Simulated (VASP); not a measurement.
Runs of VASP 6.6.1 on BP. The structure is that of space group F-43m (No. 216), or close to it. The cells are those of the table. 

```csv
cell,k mesh,smearing,gap on the mesh (eV),pressure (GPa)
"a = 3.188 Å, angles 60.3°, 2 atoms",8 × 8 × 8,gaussian 0.01 eV,1.10,0.1
"a = 3.188, b = 3.188, c = 3.196 Å, angles 59.9, 59.9, 60.2°, 2 atoms",8 × 8 × 8,gaussian 0.01 eV,1.07,(a)
"a = 3.196 Å, angles 60.0°, 2 atoms",16 × 16 × 16,fermi-dirac 0.05 eV,1.12,0.1
"a = 3.196 Å, angles 60.0°, 2 atoms",8 × 8 × 8,gaussian 0.01 eV,1.07,0.2
```

Alike in all rows: task single point; level PBEsol; potentials or basis VASP PAW PBE potentials, release 64 (B, P); no spin polarisation; cutoff (eV) 500.

Question: Estimate the missing entries.

Answer: (a) 1.0.

Caveats: the PAW data sets were made with another functional, which shifts forces and pressure a little.

A k mesh can miss the band edges.

Run times: 4 timed runs behind this (PBEsol single point; inputs of 2 atoms) needed 4.2 to 13 s of wall time each, on one MPI rank of Intel Xeon 6975P-C (Granite Rapids) or Intel Xeon Platinum 8259CL (Skylake/Cascade Lake). The hosts were shared with other jobs, which can slow a run.
